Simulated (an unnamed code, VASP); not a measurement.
One calculation of PbF2, two programs

```
Pb F
1.0
     0.00000    3.05895    3.01440
     3.05895    0.00000    3.01440
     3.05895    3.05895    0.00000
Pb F
1 2
Direct
  0.00000 0.00000 0.00000
  0.25000 0.25000 0.25000
  0.75000 0.75000 0.75000
```

Change from the starting cell: strain +0.030 along x and y, +0.015 along z, atoms carried along.

Alike in both runs: task single point; functional PBE; dispersion D3(BJ); k mesh 8 × 8 × 8; occupations gaussian, width 0.05 eV; no spin polarisation.

|  | VASP | unnamed code |
| --- | --- | --- |
| version | VASP 6.6.1 | unnamed code |
| potentials or method | VASP PAW PBE potentials, release 64 (Pb_d, F) | scalar-relativistic, plane waves, PAW |
| plane-wave cutoff (eV) | 520 | 420 |
| valence electrons in the cell | 28 | 28 |

|  | VASP | unnamed code | unnamed code less VASP |
| --- | --- | --- | --- |
| gap on the k mesh at the Fermi level (eV) | 4.36 | 4.36 | +0.004 |
| least direct gap on the mesh (eV) | 4.54 | 4.54 | +0.003 |
| pressure (GPa) | -3.8 | -3.6 | +0.21 |
| traceless stress, the component that is largest in VASP (GPa) | 0.53 | 0.52 | -0.003 |

The unnamed code's warnings: dispersion switch in reach.

Spin-orbit coupling is off throughout.

Cost of the runs:

- unnamed code: 3.5 s of wall time on 1 thread (processor not recorded), started by `dft run input.yaml --threads 1 --pin off --max-ram 1228MiB --backend cpu --events-out ev --progress --plain --runs-dir out`.

Each run was timed once on a shared host, so it is rough. A run may also have computed things that aren't shown. The unnamed code was a development build. These times show the scale of the cost.
